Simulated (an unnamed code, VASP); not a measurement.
# TaN: VASP beside the unnamed code

```
Ta N
1.0
     5.26394    0.00000    0.00000
    -2.63197    4.55871    0.00000
     0.00000    0.00000    2.92176
Ta N
3 3
Cartesian
  0.0000 0.0000 0.0000
  0.0000 3.0391 1.4609
  2.6320 1.5196 1.4609
  2.6320 0.0000 0.0000
  1.3160 2.2794 0.0000
  -1.3160 2.2794 0.0000
```

Alike in both runs: functional PBE; k mesh 12 × 12 × 12; occupations gaussian, width 0.1 eV; no spin polarisation.

The unnamed code relaxed the structure, and its values are those at the end. VASP's run is a single point on that final structure, the one shown.

```csv
,VASP,unnamed code
version,VASP 6.6.1,unnamed code
potentials or method,"VASP PAW PBE potentials, release 64 (Ta_pv, N)","scalar-relativistic, plane waves, PAW"
plane-wave cutoff (eV),520,420
valence electrons in the cell,48,54
```

The unnamed code gave:

| Property | Result |
| --- | --- |
| gap on the k mesh at the Fermi level (eV) | none |
| pressure (GPa) | 0.0 |

**Question.** Which values does VASP return?

**Answer.** gap on the k mesh at the Fermi level (eV): none; pressure (GPa): 0.7.

A gap of «none» marks a metal or a gap that the smearing closes. VASP's potentials hold 48 valence electrons a cell and the unnamed code's 54, so a difference there can come from the potentials and not from the codes.

Neither program's run includes spin-orbit coupling.

Cost of the runs:

- unnamed code: 167 s of wall time on 1 thread of an Intel Xeon at 2.5 GHz (Skylake/Cascade Lake), started by `dft run input.yaml --threads 1 --pin off --max-ram 2560MiB --backend cpu --events-out ev --progress --plain --runs-dir out`.

Each time is that of a single run on a host shared with other jobs, which can slow it. The unnamed code's time covers its whole relaxation, of 5 steps. The unnamed code was a development build.
